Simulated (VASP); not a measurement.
A run of VASP 6.6.1 is set up as follows.

INCAR

```
ALGO     = Normal         # electronic algorithm
EDIFF    = 1E-7           # SCF threshold, eV
EDIFFG   = -0.08          # ionic threshold
ENCUT    = 600            # plane-wave cutoff, eV
GGA      = PE             # functional
GGA_COMPAT= F            
IBRION   = 2              # ionic algorithm
ISIF     = 3              # what is computed and relaxed
ISMEAR   = 0              # smearing method
LASPH    = T              # aspherical terms in the spheres
LCHARG   = F              # write CHGCAR
LMAXMIX  = 6              # l up to which the mixer works
LREAL    = F              # projectors in reciprocal space
LWAVE    = F              # write WAVECAR
NELM     = 200            # most SCF steps
NELMIN   = 4            
NSW      = 36             # ionic steps
PREC     = Accurate       # precision mode
SIGMA    = 0.2            # smearing width, eV
```

File KPOINTS:

```
k-points
0
Gamma
  5 5 2
```

The input POSCAR:

```
Tb4WO
1.0
    3.4990826000      0.0000000000      0.0000000000
   -1.7495413000      3.0302944200      0.0000000000
    0.0000000000      0.0000000000     13.2459412400
Tb W O
4 1 1
Direct
    0.3333333300      0.6666666700      0.8780300000
    0.3333333300      0.6666666700      0.3713200100
    0.6666666700      0.3333333300      0.6286799900
    0.6666666700      0.3333333300      0.1219700000
    0.0000000000      0.0000000000      0.0000000000
    0.0000000000      0.0000000000      0.5000000000
```

Potentials or basis: VASP PAW PBE potentials, release 64 (Tb_3, W_sv, O), 4f in core.

Launch:

```sh
$ cat potpaw_PBE.64/Tb_3/POTCAR potpaw_PBE.64/W_sv/POTCAR potpaw_PBE.64/O/POTCAR > POTCAR
$ mpirun -np 1 vasp_std > vasp.out
```

What does it give for the band gap on the k mesh?

Zero (bands 28 and 29 overlap by 0.09 eV).

Estimate the space group after relaxing (to 0.1 Å).

P-3m1 (No. 164).

Estimate the relaxed cell.

a = 3.470 Å, b = 3.470 Å, c = 13.403 Å, α = 90.00°, β = 90.00°, γ = 120.00°.

Stress tensor (GPa, compression positive):
```
0.48 0.00 0.00
0.00 0.48 0.00
0.00 0.00 0.36
```

Caveat: the k points lie up to 0.42 Å⁻¹ apart in the final cell; spin-orbit coupling is left out, which moves the levels of the heavy elements; the 4f electrons are frozen in the core, so they carry no moment and show no levels; the run has no spin polarisation. With open d or f shells a metallic result of PBE can be an artefact of self-interaction; +U or a hybrid may open a gap.

Timing: the PBE cell relaxation behind this (6 atoms in its input) took 14 min on one MPI rank of AMD EPYC 7R43 (Zen 3). The host was shared with other jobs, which can slow a run.
